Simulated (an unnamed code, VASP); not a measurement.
WSe2: VASP beside the unnamed code

```
W Se
1.0
     3.27061    0.00000    0.00000
    -1.63531    2.83243    0.00000
     0.00000    0.00000   23.98349
W Se
2 4
Cartesian
  1.6353 0.9441 3.3013
  0.0000 1.8883 20.6822
  0.0000 1.8883 4.9733
  1.6353 0.9441 22.3566
  0.0000 1.8883 1.6269
  1.6353 0.9441 19.0101
```

Alike in both runs: functional PBEsol; k mesh 12 × 12 × 2; occupations gaussian, width 0.02 eV; no spin polarisation.

The unnamed code relaxed the structure, and its values are those at the end. VASP's run is a single point on that final structure, the one shown.

|  | VASP | unnamed code |
| --- | --- | --- |
| version | VASP 6.6.1 | unnamed code |
| potentials or method | VASP PAW PBE potentials, release 64 (W_sv, Se) | scalar-relativistic, plane waves, PAW |
| plane-wave cutoff (eV) | 520 | 420 |
| valence electrons in the cell | 52 | 92 |

VASP gave:

| Item | Value |
| --- | --- |
| gap on the k mesh at the Fermi level (eV) | 1.42 |
| least direct gap on the mesh (eV) | 1.64 |
| rms of the force components (eV/Å) | 0.031 |

Q: Which values does the unnamed code return?

A: gap on the k mesh at the Fermi level (eV): 1.42; least direct gap on the mesh (eV): 1.65; rms of the force components (eV/Å): 0.002.

VASP's potentials were made for PBE, not for PBEsol. VASP's potentials hold 52 valence electrons a cell and the unnamed code's 92, so a difference there can come from the potentials and not from the codes.

Neither program's run includes spin-orbit coupling.

Time and hardware:

- unnamed code: 74 s of wall time on 2 threads of an Arm Neoverse V2, started by `dft run input.yaml --threads 2 --pin off --max-ram 5120MiB --backend cpu --events-out ev --progress --plain --runs-dir out`.

Each run was timed once on a shared host, so it is rough. The unnamed code's time covers its whole relaxation, of 6 steps. The unnamed code was a development build. These times show the scale of the cost.
